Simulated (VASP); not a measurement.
## BeZn3Se4: single point with PBE

Crystal: BeZn3Se4.

```xyz
8
Lattice="3.6878 0.0000 0.0000 0.0000 3.6815 0.0000 0.0000 0.0000 13.1528" Properties=species:S:1:pos:R:3 pbc="T T T"
Be    0.0000    0.0000    2.4463
Zn    0.0000    1.8408    8.9009
Zn    1.8439    1.8408    4.2385
Zn    1.8439    0.0000   10.8296
Se    0.0000    0.0000    4.6660
Se    0.0000    1.8408   11.3978
Se    1.8439    1.8408    1.8087
Se    1.8439    0.0000    8.3233
```

The cell was generated, and may not be a known phase.

```yaml
Program: VASP 6.6.1
Task: single point
Functional: PBE
Potentials_or_basis: VASP PAW PBE potentials, release 64 (Be, Zn, Se)
Cutoff: 600 eV
k_mesh: 3 × 3 × 1
Occupations: gaussian, width 0.15 eV
Spin: no spin polarisation
```

```yaml
Pressure: 0.3 GPa
Largest_force: 0.020 eV/Å
Band_gap_on_the_k_mesh: 0.40 eV (least direct gap 1.00 eV)
```

Forces in eV/Å, atoms in the order of the input:
```
Be   0.000  0.000 -0.020
Zn   0.000  0.000 -0.010
Zn   0.000  0.000  0.018
Zn   0.000  0.000  0.009
Se   0.000  0.000 -0.007
Se   0.000  0.000  0.010
Se   0.000  0.000  0.011
Se   0.000  0.000 -0.012
```

Stress tensor (GPa, compression positive):
```
0.11 0.00 0.00
0.00 0.18 0.00
0.00 0.00 0.68
```

Levels at points of the mesh, in eV from the valence-band top:
| k point | band 29 | band 30 | band 31 | band 32 | band 33 | band 34 |
| --- | --- | --- | --- | --- | --- | --- |
| (0.00, 0.00, 0.00) | -0.77 | -0.60 | -0.59 | 0.40 | 0.68 | 1.09 |

Run time: 76 s on 1 thread of Intel(R) Xeon(R) Processor (Emerald Rapids) (shared host), peak memory 0.31 GiB.

Caveat: the k points lie up to 0.57 Å⁻¹ apart; semilocal functionals underestimate gaps, and a narrow one can read as zero. A k mesh can miss the band edges.
